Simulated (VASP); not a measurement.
Write the native input for VASP 6.6.1 that does the following.

| Quantity | Value |
| --- | --- |
| Task | single point |
| Functional | PBE |
| Dispersion | D3(BJ) |
| Potentials or basis | VASP PAW PBE potentials, release 64 (S, Pt) |
| Cutoff | 520 eV |
| k mesh | 9 × 9 × 1 |
| Occupations | gaussian, width 0.02 eV |
| Spin | no spin polarisation |
| Dipole correction | yes |
| Further INCAR settings | ALGO = Normal; EDIFF = 1e-06; NBANDS = 18 |

The structure of PtS2 lies in POSCAR:

```
PtS2
1.0
    3.4940000000      0.0000000000      0.0000000000
   -1.7470000000      3.0258927608      0.0000000000
    0.0000000000      0.0000000000     30.8254864268
S Pt
2 1
Direct
    0.6666666667      0.3333333333      0.4590111902
    0.3333333333      0.6666666667      0.5409888098
    0.0000000000      0.0000000000      0.5000000000
```

These files were run (other wordings do the same):

INCAR

```
SYSTEM = PtS2
ALGO     = Normal         ! electronic algorithm
DIPOL    = 0.5 0.5 0.500
EDIFF    = 1E-6           ! SCF threshold, eV
ENCUT    = 520            ! plane-wave cutoff, eV
GGA      = PE             ! functional
IDIPOL   = 3            
ISIF     = 2              ! what is computed and relaxed
ISMEAR   = 0              ! smearing method
IVDW     = 12             ! dispersion correction
LASPH    = .TRUE.         ! aspherical terms in the spheres
LCHARG   = .FALSE.        ! write CHGCAR
LDIPOL   = .TRUE.       
LREAL    = .FALSE.        ! projectors in reciprocal space
LWAVE    = .FALSE.        ! write WAVECAR
NBANDS   = 18             ! bands
NELM     = 100            ! most SCF steps
PREC     = Accurate       ! precision mode
SIGMA    = 0.02           ! smearing width, eV
```

KPOINTS

```
k-points
0
G
  9 9 1
  0 0 0
```

Potentials or basis: VASP PAW PBE potentials, release 64 (S, Pt).

Command:

```bash
$ cat potpaw_PBE.64/S/POTCAR potpaw_PBE.64/Pt/POTCAR > POTCAR
$ mpirun -np 1 vasp_std > vasp.out
```

Results of the run:

```
Largest force              : 0.031 eV/Å
Band gap on the k mesh     : 1.87 eV (least direct gap 1.96 eV)
Dispersion energy per atom : -0.283 eV
```

Caveat: spin-orbit coupling is left out, which moves the levels of the heavy elements.

Wall time 100 s on 1 thread of Intel Xeon 8481C, on a shared host, peak memory 0.49 GiB.
